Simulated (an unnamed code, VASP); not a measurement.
**SiC: VASP beside the unnamed code**

File POSCAR:

```
SiC
1.0
    0.0000000000      2.1037000000      2.1037000000
    2.1037000000      0.0000000000      2.1037000000
    2.1037000000      2.1037000000      0.0000000000
Si C
1 1
Direct
    0.0000000000      0.0000000000      0.0000000000
    0.2720000000      0.2500000000      0.2360000000
```

The input INCAR.step1:

```
PREC     = Accurate       # precision mode
ENCUT    = 520            # plane-wave cutoff, eV
EDIFF    = 1E-5           # SCF threshold, eV
ISMEAR   = 0              # smearing method
SIGMA    = 0.01           # smearing width, eV
LREAL    = False          # projectors in reciprocal space
LASPH    = True           # aspherical terms in the spheres
NELM     = 120            # most SCF steps
ALGO     = Normal         # electronic algorithm
ISIF     = 2              # what is computed and relaxed
LWAVE    = True           # write WAVECAR
NBANDS   = 11             # bands
GGA      = PE             # functional
GGA_COMPAT= False
```

INCAR.step2

```
PREC     = Accurate       # precision mode
ENCUT    = 520            # plane-wave cutoff, eV
EDIFF    = 1E-6           # SCF threshold, eV
ISMEAR   = 0              # smearing method
SIGMA    = 0.01           # smearing width, eV
LREAL    = False          # projectors in reciprocal space
LASPH    = True           # aspherical terms in the spheres
NELM     = 120            # most SCF steps
ALGO     = Normal         # electronic algorithm
ISIF     = 2              # what is computed and relaxed
LWAVE    = False          # write WAVECAR
LCHARG   = True           # write CHGCAR
GGA      = PE             # functional
LHFCALC  = True           # exact exchange
AEXX     = 0.25           # exact-exchange fraction
PRECFOCK = Normal       
LELF     = True           # ELF
LVHAR    = True         
NBANDS   = 11             # bands
ISTART   = 1            
GGA_COMPAT= False
```

File KPOINTS:

```
regular mesh
0
Gamma
  2 2 2
```

Input for the unnamed code:

```yaml
crystal:
  lattice:
    - [0.0, 2.1037, 2.1037]
    - [2.1037, 0.0, 2.1037]
    - [2.1037, 2.1037, 0.0]
  atoms:
    - { symbol: Si, position: [0, 0, 0] }
    - { symbol: C, position: [0.272, 0.25, 0.236] }
basis:
  precision: f64
kpoints:
  mp_grid: { grid: [2, 2, 2], shift: [0, 0, 0] }
hamiltonian:
  xc: pbe0
  dispersion: none
  pseudopotentials:
    kind: all_electron
    nuclear_model: gaussian
    datasets: crystal
    dataset_attempts: all
magnetization:
  spin_polarized: false
scf:
  lower_state_search: "off"
  max_iter: 200
  occupations: { method: fixed }
  convergence: { dr2_threshold: "1e-10 eV" }
output:
  forces: true
  stress: true
```

Alike in both runs: task single point; functional PBE0; k mesh 2 × 2 × 2; no spin polarisation.

|  | VASP | unnamed code |
| --- | --- | --- |
| version | VASP 6.6.1 | unnamed-code-dev |
| potentials or method | VASP PAW PBE potentials, release 64 (Si, C), cutoff 520 eV | all-electron datasets generated for the crystal |
| occupations | gaussian, width 0.01 eV | fixed |

```csv
,VASP,unnamed code,unnamed code less VASP
gap on the k mesh at the Fermi level (eV),2.81,2.61,-0.204
rms of the force components (eV/Å),0.916,0.917,+0.0009
```

Atom by atom the forces differ by 0.001 eV/Å (rms over components). The unnamed code ran all-electron here, and VASP with PAW potentials.

The k mesh is coarse, so the values compare programs but aren't converged.
